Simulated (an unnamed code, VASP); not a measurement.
One calculation of InP, two programs

POSCAR

```
InP
1.0
    0.0000000000      2.9108316221      2.9108316221
    2.9108316221      0.0000000000      2.9108316221
    2.9108316221      2.9108316221      0.0000000000
In P
1 1
Direct
    0.0000000000      0.0000000000      0.0000000000
    0.7500000000      0.7500000000      0.7500000000
```

File INCAR.step1:

```
SYSTEM = InP
PREC = Accurate
ENCUT = 520
EDIFF = 1E-5
ISMEAR = -1
SIGMA = 0.05
LREAL = .False.
LASPH = .True.
NELM = 60
ALGO = Normal
ISIF = 2
LWAVE = .True.
LCHARG = .False.
NBANDS = 16
GGA = PE
```

File INCAR.step2:

```
SYSTEM = InP
PREC = Accurate
ENCUT = 520
EDIFF = 1E-7
ISMEAR = -1
SIGMA = 0.05
LREAL = .False.
LASPH = .True.
NELM = 60
ALGO = Normal
ISIF = 2
LWAVE = .False.
LCHARG = .False.
METAGGA = R2SCAN
LHFCALC = .True.
AEXX = 0.1
LMIXTAU = .True.
PRECFOCK = Normal
NBANDS = 16
ISTART = 1
```

File KPOINTS:

```
regular mesh
0
Gamma
  4 4 4
  0 0 0
```

The input input.yaml:

```yaml
crystal:
  lattice:
    - [0.0, 2.9108316221, 2.9108316221]
    - [2.9108316221, 0.0, 2.9108316221]
    - [2.9108316221, 2.9108316221, 0.0]
  atoms:
    - { symbol: In, position: [0.0, 0.0, 0.0] }
    - { symbol: P, position: [0.75, 0.75, 0.75] }
hamiltonian:
  xc: r2scanh
  pseudopotentials: { kind: paw }
kpoints:
  mp_grid: { grid: [4, 4, 4] }
scf:
  occupations: { method: fermi_dirac, width: 0.05 }
output:
  forces: true
  stress: true
  eigenvalues: true
  write_density: true
  write_potential: true
  elf: true
  volumetric_format: npy
```

Alike in both runs: task single point; functional r2SCANh; k mesh 4 × 4 × 4; occupations fermi-dirac, width 0.05 eV; no spin polarisation.

```csv
,VASP,unnamed code
version,VASP 6.6.1,unnamed code
potentials or method,"VASP PAW PBE potentials, release 64 (In_d, P)",unnamed-code PAW
plane-wave cutoff (eV),520,500
valence electrons in the cell,18,18
```

VASP gave:

* gap on the k mesh at the Fermi level (eV): 1.82
* least direct gap on the mesh (eV): 1.82
* pressure (GPa): 2.8

Task: What did the unnamed code give for the same quantities?

Result: gap on the k mesh at the Fermi level (eV): 1.79; least direct gap on the mesh (eV): 1.79; pressure (GPa): 3.0.

VASP's potentials were made for PBE, not for r2SCANh. The functional is the same, so the differences come from potentials, cutoffs and numerics.

The k mesh is coarse, so the values compare programs but aren't converged.

Time and hardware:

|  | VASP | unnamed code |
| --- | --- | --- |
| wall time | not given | 12 s |
| run on | 1 core | 2 threads |
| processor | Intel Xeon Platinum 8488C (Sapphire Rapids) | Arm Neoverse V1 |
| launch command | `mpirun -np 1 vasp_std > vasp.out` | `dft run input.yaml --threads 2 --pin off --max-ram 5632MiB --backend cpu --events-out ev --progress --plain --runs-dir out` |

Each time is that of a single run on a host shared with other jobs, which can slow it. A time includes anything else that the run computed. The unnamed code was a development build.
